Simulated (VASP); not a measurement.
# BeTe (I-4m2) in VASP: notebook

The runs below take BeTe through single point, with r2SCAN.

Everything below comes from runs of VASP 6.6.1. Logs are shortened: lines on timing, memory, paths and dates and some standing lists are left out, and cuts for length are marked.

## 1. The cell of the first run

The structure is tetragonal, space group I-4m2 (No. 119). The conventional cell has a = 3.800 Å, b = 3.800 Å, c = 5.862 Å, α = 90.00°, β = 90.00°, γ = 90.00°. Be (site symmetry -4m2) has 4 Te at 2.40 Å within 3.2 Å. Te (site symmetry -4m2) has 4 Be at 2.40 Å within 3.2 Å.

## 2. Single point, r2SCAN (epitaxial xy strain -5.0%)

The input, POSCAR:

```
BeTe
1.0
    0.0000000000      2.6871924460      2.9308310144
    2.6871924460      0.0000000000      2.9308310144
    2.6871924460      2.6871924460      0.0000000000
Be Te
1 1
Direct
    0.0000000000      0.0000000000      0.0000000000
    0.2500000000      0.2500000000      0.2500000000
```

The input, INCAR.step1:

```
PREC     = Accurate       # precision mode
ENCUT    = 520            # plane-wave cutoff, eV
ISMEAR   = 0              # smearing method
SIGMA    = 0.01           # smearing width, eV
LREAL    = False          # projectors in reciprocal space
LASPH    = True           # aspherical terms in the spheres
NELM     = 80             # most SCF steps
NBANDS   = 11             # bands
GGA      = PE             # functional
ALGO     = Normal         # electronic algorithm
EDIFF    = 1E-4           # SCF threshold, eV
LWAVE    = True           # write WAVECAR
LCHARG   = False          # write CHGCAR
```

The input, INCAR.step2:

```
PREC     = Accurate       # precision mode
ENCUT    = 520            # plane-wave cutoff, eV
EDIFF    = 1E-6           # SCF threshold, eV
ISMEAR   = 0              # smearing method
SIGMA    = 0.01           # smearing width, eV
LREAL    = False          # projectors in reciprocal space
LASPH    = True           # aspherical terms in the spheres
NELM     = 80             # most SCF steps
ALGO     = Normal         # electronic algorithm
ISIF     = 2              # what is computed and relaxed
LWAVE    = False          # write WAVECAR
LCHARG   = False          # write CHGCAR
METAGGA  = R2SCAN         # meta-GGA
LMIXTAU  = True         
NBANDS   = 11             # bands
ISTART   = 1
```

The input, KPOINTS:

```
regular mesh
0
Gamma
  8 8 8
```

Potentials or basis: VASP PAW PBE potentials, release 64 (Be, Te).

Started as:

```console
> cat potpaw_PBE.64/Be/POTCAR potpaw_PBE.64/Te/POTCAR > POTCAR
> cp INCAR.step1 INCAR
> mpirun -np 1 vasp_std > vasp.out
> cp INCAR.step2 INCAR
> mpirun -np 1 vasp_std > vasp.out
```

OUTCAR:

```text
PREC = Accurate
   ENCUT = 520
   EDIFF = 1E-6
   ISMEAR = 0
   LREAL = False
   LASPH = True
   NELM = 80
   ISIF = 2
   METAGGA = R2SCAN
   ISTART = 1

 ion  position               nearest neighbor table
   1  0.000  0.000  0.000-   2 2.40   2 2.40   2 2.40   2 2.40
   2  0.250  0.250  0.250-   1 2.40   1 2.40   1 2.40   1 2.40

  LATTYP: Found a body centered tetragonal cell.
 ALAT       =     3.8002640018
 C/A-ratio  =     1.5424354797

  Lattice vectors:

 A1 = (  -2.6871924460,   0.0000000000,   2.9308310144)
 A2 = (   2.6871924460,   0.0000000000,   2.9308310144)
 A3 = (   0.0000000000,   2.6871924460,  -2.9308310144)

Analysis of symmetry for initial positions (statically):
=====================================================================
 Subroutine PRICEL returns:
 Original cell was already a primitive cell.

 Routine SETGRP: Setting up the symmetry group for a
 body centered tetragonal supercell.

 Subroutine GETGRP returns: Found  8 space group operations
 (whereof  8 operations were pure point group operations)
 out of a pool of 16 trial point group operations.

The static configuration has the point symmetry D_2d.

Analysis of symmetry for dynamics (positions and initial velocities):
=====================================================================
 Subroutine PRICEL returns:
 Original cell was already a primitive cell.

 Routine SETGRP: Setting up the symmetry group for a
 body centered tetragonal supercell.

 Subroutine GETGRP returns: Found  8 space group operations
 (whereof  8 operations were pure point group operations)
 out of a pool of 16 trial point group operations.

The dynamic configuration has the point symmetry D_2d.

 Subroutine INISYM returns: Found  8 space group operations
 (whereof  8 operations are pure point group operations),
 and found     1 'primitive' translations

----------------------------------------------------------------------------------------

                                     Primitive cell

  volume of cell :      42.3271

  direct lattice vectors                    reciprocal lattice vectors
     0.000000000  2.687192446  2.930831014    -0.186067805  0.186067805  0.170600078
     2.687192446  0.000000000  2.930831014     0.186067805 -0.186067805  0.170600078
     2.687192446  2.687192446  0.000000000     0.186067805  0.186067805 -0.170600078

  length of vectors
     3.976276358  3.976276358  3.800264002     0.313603002  0.313603002  0.313603002

  position of ions in fractional coordinates (direct lattice)
     0.000000000  0.000000000  0.000000000
     0.250000000  0.250000000  0.250000000

  ion indices of the primitive-cell ions
   primitive index   ion index
                 1           1
                 2           2

----------------------------------------------------------------------------------------

 KPOINTS: regular mesh

Automatic generation of k-mesh.
 Grid dimensions read from file:
 generate k-points for:    8    8    8

 Generating k-lattice:

  Cartesian coordinates                     Fractional coordinates (reciprocal lattice)
    -0.023258476  0.023258476  0.021325010     0.125000000  0.000000000  0.000000000
     0.023258476 -0.023258476  0.021325010     0.000000000  0.125000000  0.000000000
     0.023258476  0.023258476 -0.021325010     0.000000000  0.000000000  0.125000000

  Length of vectors
     0.039200375  0.039200375  0.039200375

  Shift w.r.t. Gamma in fractional coordinates (k-lattice)
     0.000000000  0.000000000  0.000000000

 Subroutine IBZKPT returns following result:
 ===========================================

 Found     59 irreducible k-points:

 Following reciprocal coordinates:
            Coordinates               Weight
  0.000000  0.000000  0.000000      1.000000
  0.125000  0.000000  0.000000      8.000000
  0.250000  0.000000  0.000000      8.000000
  0.375000  0.000000  0.000000      8.000000
  0.500000  0.000000  0.000000      4.000000
  0.125000  0.125000  0.000000      2.000000
[... 16 lines left out ...]
  0.250000  0.000000  0.125000     16.000000
  0.375000  0.000000  0.125000     16.000000
 [... further k-points ...]
   k-points           NKPTS =     59   k-points in BZ     NKDIM =     59   number of bands    NBANDS=     11
   number of dos      NEDOS =    301   number of ions     NIONS =      2
   total plane-waves  NPLWV =  25200
   dimension x,y,z NGX =    30 NGY =   30 NGZ =   28
   dimension x,y,z NGXF=    60 NGYF=   60 NGZF=   56
   ions per type =               1   1
   NGX,Y,Z   is equivalent  to a cutoff of  12.54, 12.54, 12.25 a.u.
   NGXF,Y,Z  is equivalent  to a cutoff of  25.09, 25.09, 24.50 a.u.
 SYSTEM =  unknown system
   PREC   = accura    normal or accurate (medium, high low for compatibility)
   ISTART =      1    job   : 0-new  1-cont  2-samecut
   ICHARG =      0    charge: 1-file 2-atom 10-const
   ISPIN  =      1    spin polarized calculation?
   LNONCOLLINEAR =      F non collinear calculations
   LSORBIT =      F    spin-orbit coupling
   LASPH  =      T    aspherical Exc in radial PAW
   ENCUT  =  520.0 eV  38.22 Ry    6.18 a.u.   7.39  7.39  7.07*2*pi/ulx,y,z
   NELM   =     80;   NELMIN=  2; NELMDL=  0     # of ELM steps
   EDIFF  = 0.1E-05   stopping-criterion for ELM
   LREAL  =      F    real-space projection
   EDIFFG = 0.1E-04   stopping-criterion for IOM
   NSW    =      0    number of steps for IOM
   IBRION =     -1    ionic relax: 0-MD 1-quasi-New 2-CG
   NFREE  =      0    steps in history (QN), initial steepest desc. (CG)
   ISIF   =      2    stress and relaxation
   ISYM   =      2    0-nonsym 1-usesym 2-fastsym
   POTIM  = 0.5000    time-step for ionic-motion
   TEBEG  =    0.0;   TEEND  =   0.0 temperature during run
   PSTRESS=    0.0 pullay stress
   NELECT =       8.0000    total number of electrons
   NUPDOWN=      -1.0000    fix difference up-down
   EMIN   =  10.00;   EMAX   =-10.00  energy-range for DOS
   EFERMI =   0.00;   METHOD = LEGACY
   ISMEAR =     0;   SIGMA  =   0.01  broadening in eV -4-tet -1-fermi 0-gaus
   EFERMI_NEDOS =   21; number of points for ismear=-14 and -15
   IALGO  =     38    algorithm
   IMIX   =      4    mixing-type and parameters
     AMIX     =   0.40;   BMIX     =  1.00
     AMIX_MAG =   1.60;   BMIX_MAG =  1.00
  volume/ion in A,a.u.               =      21.16       142.82
  Fermi-wavevector in a.u.,A,eV,Ry     =   0.939504  1.775405 12.009429  0.882668
  Thomas-Fermi vector in A             =   2.066823
   LORBIT       =      0    0 simple, 1 ext, 2 COOP (PROOUT), +10 PAW based schemes
   METAGGA = R2SCAN    functional components
   LHFCALC =     F    Hartree Fock is set to
   AEXX    =    0.0000 exact exchange contribution
   IVDW    =     0    specifies the selected vdW correction
   LEPSILON=     F    determine dielectric tensor
   LRPA    =     F    only Hartree local field effects (RPA)
 non-spin polarized calculation
 Gauss-broadening in eV      SIGMA  =   0.01
  energy-cutoff  :      520.00
  volume of cell :       42.33
 maximum number of plane-waves:      1158
 NGX is ok and might be reduce to    30

 number of electron       8.0000000 magnetization

 Free energy of the ion-electron system (eV)
  ---------------------------------------------------
  ext. energy  EPLUGINS =         0.00000000
  ---------------------------------------------------
  free energy    TOTEN  =       -30.59259860 eV

  energy without entropy =      -30.59259860  energy(sigma->0) =      -30.59259860

 E-fermi :   5.8731     XC(G=0):  -9.7097

 val. band max:        5.7645369331   @ k =   0.0000   0.0000   0.0000
 cond. band min:       7.5604285657   @ k =   0.5000   0.0000   0.5000
 fundamental gap:      1.7958916326
 Fermi energy:         5.8730865958

 k-point     1 :       0.0000    0.0000    0.0000
  band No.  band energies     occupation
      1      -7.6006      2.00000
      2       5.1621      2.00000
      3       5.7645      2.00000
      4       5.7645      2.00000
      5       9.5150      0.00000
      6       9.5150      0.00000
      7       9.6937      0.00000
      8      10.4457      0.00000
      9      14.7366      0.00000
     10      15.3402      0.00000
     11      16.4580      0.00000

 k-point     2 :       0.1250    0.0000    0.0000
  band No.  band energies     occupation
      1      -7.4302      2.00000
      2       4.1270      2.00000
      3       5.0960      2.00000
      4       5.5502      2.00000
      5       9.5255      0.00000
      6       9.9042      0.00000
      7      10.1165      0.00000
      8      11.6248      0.00000
      9      14.6646      0.00000
     10      15.2448      0.00000
     11      16.1325      0.00000

 k-point     3 :       0.2500    0.0000    0.0000
  band No.  band energies     occupation
      1      -6.9553      2.00000
      2       1.9614      2.00000
      3       4.4823      2.00000
      4       5.1540      2.00000
      5       9.2698      0.00000
      6      10.5842      0.00000
      7      10.5946      0.00000
      8      13.5705      0.00000
      9      14.7644      0.00000
     10      15.4821      0.00000
     11      15.8504      0.00000
[... 267 lines left out ...]
 k-point    23 :       0.2500    0.0000    0.1250
  band No.  band energies     occupation
      1      -6.9708      2.00000
      2       2.6259      2.00000
      3       4.0862      2.00000
      4       4.6546      2.00000
      5       9.1190      0.00000
      6      10.5554      0.00000
      7      11.5528      0.00000
      8      12.1599      0.00000
      9      15.1355      0.00000
     10      15.9517      0.00000
     11      16.5969      0.00000

 k-point    24 :       0.3750    0.0000    0.1250
  band No.  band energies     occupation
      1      -6.3796      2.00000
      2       0.7448      2.00000
      3       3.6695      2.00000
      4       4.2609      2.00000
      5       9.2416      0.00000
      6      10.7462      0.00000
      7      11.7973      0.00000
      8      12.5338      0.00000
      9      16.1265      0.00000
     10      16.7541      0.00000
     11      17.8359      0.00000

 [... further k-points ...]

------------------------ aborting loop because EDIFF is reached ----------------------------------------

  FORCE on cell =-STRESS in cart. coord.  units (eV):
  Direction    XX          YY          ZZ          XY          YZ          ZX
  --------------------------------------------------------------------------------------
  -------------------------------------------------------------------------------------
  Total        1.8493905      1.8493905      0.0702845      0.0000000     -0.0000000      0.0000000
  in kB       70.0036822     70.0036822      2.6604292      0.0000000     -0.0000000      0.0000000
  external PRESSURE =      47.5559312 kB  Pullay stress =       0.0000000 kB

 VOLUME and BASIS-vectors are now :
 -----------------------------------------------------------------------------
  energy-cutoff  :      520.00
  volume of cell :       42.33
      direct lattice vectors                 reciprocal lattice vectors
     0.000000000  2.687192446  2.930831014    -0.186067805  0.186067805  0.170600078
     2.687192446  0.000000000  2.930831014     0.186067805 -0.186067805  0.170600078
     2.687192446  2.687192446  0.000000000     0.186067805  0.186067805 -0.170600078

 POSITION                                       TOTAL-FORCE (eV/Angst)
 -----------------------------------------------------------------------------------
      0.00000      0.00000      0.00000         0.000000     -0.000000     -0.000000
      1.34360      1.34360      1.46542        -0.000000      0.000000      0.000000
 -----------------------------------------------------------------------------------
    total drift:                               -0.000019     -0.000019      0.000029

  FREE ENERGIE OF THE ION-ELECTRON SYSTEM (eV)
  ---------------------------------------------------
  free  energy   TOTEN  =       -30.5925985952 eV

  energy  without entropy=      -30.5925985952  energy(sigma->0) =      -30.59259860
```

Wall time 38 s (1 thread of Intel Xeon 6975P-C (Granite Rapids), shared host); peak memory 0.18 GiB.

Results:

* Free energy: -30.5926 eV
* Pressure: 4.8 GPa
* Band gap on the k mesh: 1.80 eV (least direct gap 3.75 eV)

Levels at points of the mesh, in eV from the valence-band top:
```csv
k point,band 2,band 3,band 4,band 5,band 6,band 7
"(0.00, 0.00, 0.00)",-0.60,0.00,0.00,3.75,3.75,3.93
"(0.50, 0.00, 0.00)",-6.32,-1.89,-1.02,3.14,4.88,5.11
"(0.50, 0.50, 0.00)",-6.17,-2.69,-2.69,2.50,3.22,10.63
"(0.50, 0.00, 0.50)",-5.67,-3.44,-3.25,1.80,2.49,10.10
```

Caveat: the cell differs from its parent crystal (epitaxial xy strain -5.0%); the stress differs along the axes, from 0 to 7 GPa; the PAW data sets were made with another functional, which shifts forces and pressure a little; spin-orbit coupling is left out, which moves the levels of the heavy elements. A k mesh can miss the band edges.

## 3. Single point, r2SCAN (epitaxial xy strain -4.0%)

The input, POSCAR:

```
BeTe
1.0
    0.0000000000      2.7154786823      2.9110173700
    2.7154786823      0.0000000000      2.9110173700
    2.7154786823      2.7154786823      0.0000000000
Be Te
1 1
Direct
    0.0000000000      0.0000000000      0.0000000000
    0.2500000000      0.2500000000      0.2500000000
```

The input, INCAR.step1:

```
PREC = Accurate ; ENCUT = 520
ISMEAR = 0 ; SIGMA = 0.01
LREAL = False ; LASPH = True
NELM = 60 ; NBANDS = 11
GGA = PE ; ALGO = Normal
EDIFF = 1E-4 ; LWAVE = True
LCHARG = False
```

The input, INCAR.step2:

```
PREC = Accurate ; ENCUT = 520
EDIFF = 1E-6 ; ISMEAR = 0
SIGMA = 0.01 ; LREAL = False
LASPH = True ; NELM = 60
ALGO = Normal ; ISIF = 2
LWAVE = False ; LCHARG = True
METAGGA = R2SCAN ; LMIXTAU = True
LELF = True ; LVHAR = True
NBANDS = 11 ; ISTART = 1
```

KPOINTS is that of step 2.

Potentials or basis: VASP PAW PBE potentials, release 64 (Be, Te).

Started as:

```console
> cat potpaw_PBE.64/Be/POTCAR potpaw_PBE.64/Te/POTCAR > POTCAR
> cp INCAR.step1 INCAR
> mpirun -np 1 vasp_std > vasp.out
> cp INCAR.step2 INCAR
> mpirun -np 1 vasp_std > vasp.out
```

Wall time 40 s (1 thread of Intel Xeon 6975P-C (Granite Rapids), shared host); peak memory 0.18 GiB.

Results (log left out):

```
Free energy            : -30.6267 eV
Pressure               : 3.7 GPa
Band gap on the k mesh : 1.92 eV (least direct gap 3.81 eV)
```

Stress tensor (GPa, compression positive):
```
5.41 0.00 0.00
0.00 5.41 0.00
0.00 0.00 0.24
```

Levels at points of the mesh, in eV from the valence-band top:
```
           k point  band 2  band 3  band 4  band 5  band 6  band 7
(0.00, 0.00, 0.00)   -0.46    0.00    0.00    3.81    3.81    3.95
(0.50, 0.00, 0.00)   -6.18   -1.73   -1.05    3.28    4.85    5.09
(0.50, 0.50, 0.00)   -5.98   -2.69   -2.69    2.47    3.19   10.61
(0.50, 0.00, 0.50)   -5.58   -3.28   -3.14    1.92    2.60   10.24
```

Caveat: the cell differs from its parent crystal (epitaxial xy strain -4.0%); the stress differs along the axes, from 0 to 5 GPa; the PAW data sets were made with another functional, which shifts forces and pressure a little; spin-orbit coupling is left out, which moves the levels of the heavy elements.
